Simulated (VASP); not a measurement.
Here is a VASP 6.6.1 calculation.

The input INCAR:

```
AGGAC = 1.0 ; AGGAX = 1.0
ALDAC = 0.0 ; ALDAX = 1.0
ALGO = Normal ; EDIFF = 1E-7
ENCUT = 520 ; GGA = B5
ISIF = 2 ; ISMEAR = -1
ISPIN = 2 ; ISYM = 0
KPAR = 4 ; LASPH = T
LCHARG = F ; LMAXMIX = 4
LORBIT = 11 ; LREAL = F
LWAVE = F ; MAGMOM = 0.8 0.8
NBANDS = 21 ; NELM = 150
PREC = Accurate ; SIGMA = 0.05
```

KPOINTS

```
k-points
0
Gamma
  15 15 10
```

Contents of POSCAR:

```
Ni
1.0
   -2.5617280938      2.9346331469      1.2143369667
    2.9346331469     -2.5617280938      1.2143369667
    1.7268926931      1.7268926931     -0.5313606791
Ni
2
Direct
    0.0099956305      0.9900043695      1.0000000000
    0.7400043695      0.2599956305      0.5000000000
```

Potentials or basis: VASP PAW PBE potentials, release 64 (Ni).

Launch:

```console
$ cat potpaw_PBE.64/Ni/POTCAR > POTCAR
$ mpirun -np 4 vasp_std > vasp.out
```

Question: What does it give for the site moments?

Answer: Ni +0.65 μB.

Question: What does it give for the pressure?

Answer: 0.1 GPa.

Stress tensor (GPa, compression positive):
```
 0.16 -0.04 -0.02
-0.04  0.16 -0.02
-0.02 -0.02 -0.03
```

Caveat: the PAW data sets were made with another functional, which shifts forces and pressure a little.

Timing: the BLYP single point behind this (2 atoms in its input) needed 10 min of wall time on 4 MPI ranks of virtual AMD Turin. The host was shared, so the time is rough.
